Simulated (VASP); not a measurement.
# P (Cmce) in VASP: single point with PBE

Aim: the single point of P with PBE.

Program: VASP 6.6.1. These are calculated values, not measurements. Logs are shortened: lines on timing, memory, paths and dates and some standing lists are left out, and cuts for length are marked.

**1. The cell of the first run**

It takes space group Cmce (No. 64, orthorhombic). The conventional cell has a = 3.316 Å, b = 10.484 Å, c = 4.379 Å, α = 90.00°, β = 90.00°, γ = 90.00°. Within 2.9 Å of P (site symmetry m) lie 3 P at 2.22 to 2.24 Å.

**2. Single point, PBE**

File POSCAR:

```
P
1.0
    5.4980170000      0.0000000000      0.0000000000
   -4.4977921584      3.1619703718      0.0000000000
    0.0000000000      0.0000000000      4.3793000000
P
4
Direct
    0.8983800000      0.1016200000      0.0806800000
    0.6016200000      0.3983800000      0.5806800000
    0.1016200000      0.8983800000      0.9193200000
    0.3983800000      0.6016200000      0.4193200000
```

File INCAR.step1:

```
SYSTEM = P
  PREC = Accurate
  ENCUT = 400
  EDIFF = 1E-6
  ISMEAR = 0
  SIGMA = 0.01
  LREAL = .False.
  LASPH = .True.
  NELM = 120
  ALGO = Normal
  ISIF = 2
  LWAVE = .False.
  LCHARG = .True.
  GGA = PE
  NBANDS = 18
  GGA_COMPAT = .False.
  NEDOS = 2001
  LORBIT = 11
```

File KPOINTS.step1:

```
regular mesh
0
Gamma
  6 6 5
  0 0 0
```

File INCAR.step2:

```
SYSTEM = P
  PREC = Accurate
  ENCUT = 400
  EDIFF = 1E-6
  ISMEAR = -5
  SIGMA = 0.01
  LREAL = .False.
  LASPH = .True.
  NELM = 120
  ALGO = Normal
  ISIF = 2
  LWAVE = .False.
  LCHARG = .False.
  GGA = PE
  LORBIT = 11
  NEDOS = 1001
  ICHARG = 11
  GGA_COMPAT = .False.
```

File KPOINTS.step2:

```
regular mesh
0
Gamma
  9 9 8
  0 0 0
```

Potentials or basis: VASP PAW PBE potentials, release 64 (P).

Run with:

```bash
$ cat potpaw_PBE.64/P/POTCAR > POTCAR
$ cp INCAR.step1 INCAR
$ cp KPOINTS.step1 KPOINTS
$ mpirun -np 1 vasp_std > vasp.out
$ cp INCAR.step2 INCAR
$ cp KPOINTS.step2 KPOINTS
$ mpirun -np 1 vasp_std > vasp.out
```

OUTCAR:

```text
SYSTEM = P
   PREC = Accurate
   ENCUT = 400
   EDIFF = 1E-6
   ISMEAR = -5
   LREAL = .False.
   LASPH = .True.
   NELM = 120
   ISIF = 2
   GGA = PE
   LORBIT = 11
   ICHARG = 11

 ion  position               nearest neighbor table
   1  0.898  0.102  0.081-   4 2.22   4 2.22   3 2.24
   2  0.602  0.398  0.581-   3 2.22   3 2.22   4 2.24
   3  0.102  0.898  0.919-   2 2.22   2 2.22   1 2.24
   4  0.398  0.602  0.419-   1 2.22   1 2.22   2 2.24

  LATTYP: Found a base centered orthorhombic cell.
 ALAT       =     3.3163996089
 B/A-ratio  =     3.1612595891
 C/A-ratio  =     1.3204982862

  Lattice vectors:

 A1 = (   5.4980170000,   0.0000000000,   0.0000000000)
 A2 = (  -4.4977921584,   3.1619703718,   0.0000000000)
 A3 = (   0.0000000000,   0.0000000000,   4.3793000000)

Analysis of symmetry for initial positions (statically):
=====================================================================
 Subroutine PRICEL returns:
 Original cell was already a primitive cell.

 Routine SETGRP: Setting up the symmetry group for a
 base centered orthorhombic supercell.

 Subroutine GETGRP returns: Found  8 space group operations
 (whereof  4 operations were pure point group operations)
 out of a pool of  8 trial point group operations.

The static configuration has the point symmetry C_2h.
 The point group associated with its full space group is D_2h.

Analysis of symmetry for dynamics (positions and initial velocities):
=====================================================================
 Subroutine PRICEL returns:
 Original cell was already a primitive cell.

 Routine SETGRP: Setting up the symmetry group for a
 base centered orthorhombic supercell.

 Subroutine GETGRP returns: Found  8 space group operations
 (whereof  4 operations were pure point group operations)
 out of a pool of  8 trial point group operations.

The dynamic configuration has the point symmetry C_2h.
 The point group associated with its full space group is D_2h.

 Subroutine INISYM returns: Found  8 space group operations
 (whereof  4 operations are pure point group operations),
 and found     1 'primitive' translations

----------------------------------------------------------------------------------------

                                     Primitive cell

  volume of cell :      76.1322

  direct lattice vectors                    reciprocal lattice vectors
     5.498017000  0.000000000  0.000000000     0.181883759  0.258723280  0.000000000
    -4.497792158  3.161970372  0.000000000     0.000000000  0.316258498  0.000000000
     0.000000000  0.000000000  4.379300000     0.000000000  0.000000000  0.228346996

  length of vectors
     5.498017000  5.498017000  4.379300000     0.316258498  0.316258498  0.228346996

  position of ions in fractional coordinates (direct lattice)
     0.898380000  0.101620000  0.080680000
     0.601620000  0.398380000  0.580680000
     0.101620000  0.898380000  0.919320000
     0.398380000  0.601620000  0.419320000

  ion indices of the primitive-cell ions
   primitive index   ion index
                 1           1
                 2           2
                 3           3
                 4           4

----------------------------------------------------------------------------------------

 KPOINTS: regular mesh

Automatic generation of k-mesh.
 Grid dimensions read from file:
 generate k-points for:    9    9    8

 Generating k-lattice:

  Cartesian coordinates                     Fractional coordinates (reciprocal lattice)
     0.020209307  0.028747031  0.000000000     0.111111111 -0.000000000  0.000000000
     0.000000000  0.035139833  0.000000000     0.000000000  0.111111111  0.000000000
     0.000000000  0.000000000  0.028543375     0.000000000  0.000000000  0.125000000

  Length of vectors
     0.035139833  0.035139833  0.028543375

  Shift w.r.t. Gamma in fractional coordinates (k-lattice)
     0.000000000  0.000000000  0.000000000

 TETIRR: Found    972 inequivalent tetrahedra from     3888

 Subroutine IBZKPT returns following result:
 ===========================================

 Found    125 irreducible k-points:

 Following reciprocal coordinates:
            Coordinates               Weight
  0.000000  0.000000  0.000000      1.000000
  0.111111 -0.000000  0.000000      4.000000
  0.222222  0.000000  0.000000      4.000000
  0.333333 -0.000000  0.000000      4.000000
  0.444444  0.000000  0.000000      4.000000
  0.111111  0.111111  0.000000      2.000000
[... 16 lines left out ...]
 -0.333333  0.333333  0.000000      2.000000
  0.444444  0.444444  0.000000      2.000000
 [... further k-points ...]
   k-points           NKPTS =    125   k-points in BZ     NKDIM =    125   number of bands    NBANDS=     14
   number of dos      NEDOS =   1001   number of ions     NIONS =      4
   total plane-waves  NPLWV =  38880
   dimension x,y,z NGX =    36 NGY =   36 NGZ =   30
   dimension x,y,z NGXF=    72 NGYF=   72 NGZF=   60
   ions per type =               4
   NGX,Y,Z   is equivalent  to a cutoff of  10.89, 10.89, 11.39 a.u.
   NGXF,Y,Z  is equivalent  to a cutoff of  21.77, 21.77, 22.78 a.u.
 SYSTEM =  P
   PREC   = accura    normal or accurate (medium, high low for compatibility)
   ISTART =      0    job   : 0-new  1-cont  2-samecut
   ICHARG =     11    charge: 1-file 2-atom 10-const
   ISPIN  =      1    spin polarized calculation?
   LNONCOLLINEAR =      F non collinear calculations
   LSORBIT =      F    spin-orbit coupling
   LASPH  =      T    aspherical Exc in radial PAW
   ENCUT  =  400.0 eV  29.40 Ry    5.42 a.u.   8.97  8.97  7.14*2*pi/ulx,y,z
   NELM   =    120;   NELMIN=  2; NELMDL=  0     # of ELM steps
   EDIFF  = 0.1E-05   stopping-criterion for ELM
   LREAL  =      F    real-space projection
   EDIFFG = 0.1E-04   stopping-criterion for IOM
   NSW    =      0    number of steps for IOM
   IBRION =     -1    ionic relax: 0-MD 1-quasi-New 2-CG
   NFREE  =      0    steps in history (QN), initial steepest desc. (CG)
   ISIF   =      2    stress and relaxation
   ISYM   =      2    0-nonsym 1-usesym 2-fastsym
   POTIM  = 0.5000    time-step for ionic-motion
   TEBEG  =    0.0;   TEEND  =   0.0 temperature during run
   PSTRESS=    0.0 pullay stress
   NELECT =      20.0000    total number of electrons
   NUPDOWN=      -1.0000    fix difference up-down
   EMIN   =  10.00;   EMAX   =-10.00  energy-range for DOS
   EFERMI =   0.00;   METHOD = LEGACY
   ISMEAR =    -5;   SIGMA  =   0.01  broadening in eV -4-tet -1-fermi 0-gaus
   EFERMI_NEDOS =   21; number of points for ismear=-14 and -15
   IALGO  =     38    algorithm
   IMIX   =      4    mixing-type and parameters
     AMIX     =   0.40;   BMIX     =  1.00
     AMIX_MAG =   1.60;   BMIX_MAG =  1.00
  volume/ion in A,a.u.               =      19.03       128.44
  Fermi-wavevector in a.u.,A,eV,Ry     =   1.048484  1.981348 14.957150  1.099320
  Thomas-Fermi vector in A             =   2.183408
   LORBIT       =     11    0 simple, 1 ext, 2 COOP (PROOUT), +10 PAW based schemes
   GGA     = PE    functional components
   LHFCALC =     F    Hartree Fock is set to
   AEXX    =    0.0000 exact exchange contribution
   IVDW    =     0    specifies the selected vdW correction
   LEPSILON=     F    determine dielectric tensor
   LRPA    =     F    only Hartree local field effects (RPA)
 non-spin polarized calculation
 Fermi weights with tetrahedron method with Bloechl corrections
  energy-cutoff  :      400.00
  volume of cell :       76.13
 maximum number of plane-waves:      1420

 number of electron      20.0000000 magnetization

 Free energy of the ion-electron system (eV)
  ---------------------------------------------------
  ext. energy  EPLUGINS =         0.00000000
  ---------------------------------------------------
  free energy    TOTEN  =       -21.46669449 eV

  energy without entropy =      -21.46669449  energy(sigma->0) =      -21.46669449

 E-fermi :   6.7037     XC(G=0):  -9.8466

 val. band max:        6.7040543641   @ k =  -0.4444   0.4444   0.0000
 cond. band min:       6.7006375647   @ k =  -0.4444   0.1111   0.0000
 fundamental gap:     -0.0034167994
 Fermi energy:         6.7036503937

 k-point     1 :       0.0000    0.0000    0.0000
  band No.  band energies     occupation
      1      -9.2360      2.00000
      2      -6.1972      2.00000
      3      -2.9594      2.00000
      4      -0.3688      2.00000
      5       1.6562      2.00000
      6       1.9243      2.00000
      7       2.5645      2.00000
      8       3.7571      2.00000
      9       4.0460      2.00000
     10       5.2266      2.00000
     11       7.3546      0.00000
     12       7.7269      0.00000
     13       8.4955      0.00000
     14       9.6128      0.00000

 k-point     2 :       0.1111   -0.0000    0.0000
  band No.  band energies     occupation
      1      -9.0832      2.00000
      2      -6.0633      2.00000
      3      -3.0509      2.00000
      4      -0.2228      2.00000
      5       1.4891      2.00000
      6       1.7834      2.00000
      7       1.8701      2.00000
      8       3.5815      2.00000
      9       3.8235      2.00000
     10       5.3580      2.00000
     11       7.5185      0.00000
     12       8.8017      0.00000
     13       8.9065      0.00000
     14       9.5733      0.00000

 k-point     3 :       0.2222    0.0000    0.0000
  band No.  band energies     occupation
      1      -8.6289      2.00000
      2      -5.6608      2.00000
      3      -3.4893      2.00000
      4       0.1638      2.00000
      5       0.1978      2.00000
      6       0.9776      2.00000
      7       2.1380      2.00000
      8       3.3334      2.00000
      9       3.9679      2.00000
     10       5.4046      2.00000
     11       7.5074      0.00000
     12       8.1783      0.00000
     13       9.3869      0.00000
     14       9.7226      0.00000
[... 324 lines left out ...]
 k-point    23 :      -0.3333    0.3333    0.0000
  band No.  band energies     occupation
      1      -9.0683      2.00000
      2      -6.6239      2.00000
      3      -2.8612      2.00000
      4       0.2412      2.00000
      5       1.2935      2.00000
      6       1.3785      2.00000
      7       2.4250      2.00000
      8       4.2783      2.00000
      9       4.3017      2.00000
     10       6.4279      2.00000
     11       7.2883      0.00000
     12       7.3749      0.00000
     13       8.8117      0.00000
     14       9.4627      0.00000

 k-point    24 :       0.4444    0.4444    0.0000
  band No.  band energies     occupation
      1      -8.8568      2.00000
      2      -6.6156      2.00000
      3      -2.9537      2.00000
      4       0.8217      2.00000
      5       1.0382      2.00000
      6       1.0544      2.00000
      7       1.7186      2.00000
      8       3.5663      2.00000
      9       5.0533      2.00000
     10       6.6147      1.99979
     11       6.7058      0.00000
     12       8.4622      0.00000
     13       8.5769      0.00000
     14       9.8034      0.00000

 [... further k-points ...]

------------------------ aborting loop because EDIFF is reached ----------------------------------------

  FORCE on cell =-STRESS in cart. coord.  units (eV):
  Direction    XX          YY          ZZ          XY          YZ          ZX
  --------------------------------------------------------------------------------------
  -------------------------------------------------------------------------------------
  Total        1.1169576      0.6354080      0.7549262     -0.1692659      0.0000000      0.0000000
  in kB       23.5059974     13.3719491     15.8871694     -3.5621433      0.0000000      0.0000000
  external PRESSURE =      17.5883720 kB  Pullay stress =       0.0000000 kB

 VOLUME and BASIS-vectors are now :
 -----------------------------------------------------------------------------
  energy-cutoff  :      400.00
  volume of cell :       76.13
      direct lattice vectors                 reciprocal lattice vectors
     5.498017000  0.000000000  0.000000000     0.181883759  0.258723280  0.000000000
    -4.497792158  3.161970372  0.000000000     0.000000000  0.316258498  0.000000000
     0.000000000  0.000000000  4.379300000     0.000000000  0.000000000  0.228346996

 POSITION                                       TOTAL-FORCE (eV/Angst)
 -----------------------------------------------------------------------------------
      4.48224      0.32132      0.35332        -0.062727      0.019842     -0.012848
      1.51589      1.25967      2.54297         0.062727     -0.019842     -0.012848
     -3.48202      2.84065      4.02598         0.062727     -0.019842      0.012848
     -0.51566      1.90230      1.83633        -0.062727      0.019842      0.012848
 -----------------------------------------------------------------------------------
    total drift:                                0.000000     -0.000000     -0.000000

  FREE ENERGIE OF THE ION-ELECTRON SYSTEM (eV)
  ---------------------------------------------------
  free  energy   TOTEN  =       -21.4666944918 eV

  energy  without entropy=      -21.4666944918  energy(sigma->0) =      -21.46669449

 total charge

# of ion       s       p       d       tot
------------------------------------------
    1        1.083   1.378   0.000   2.461
    2        1.083   1.378   0.000   2.461
    3        1.083   1.378   0.000   2.461
    4        1.083   1.378   0.000   2.461
--------------------------------------------------
tot          4.333   5.510   0.000   9.843
```

It took 77 s on 1 thread of Intel Xeon (Emerald Rapids), shared host; peak memory 0.21 GiB.

Results:

```
Valence electrons inside the program's atomic spheres : P 2.46
```
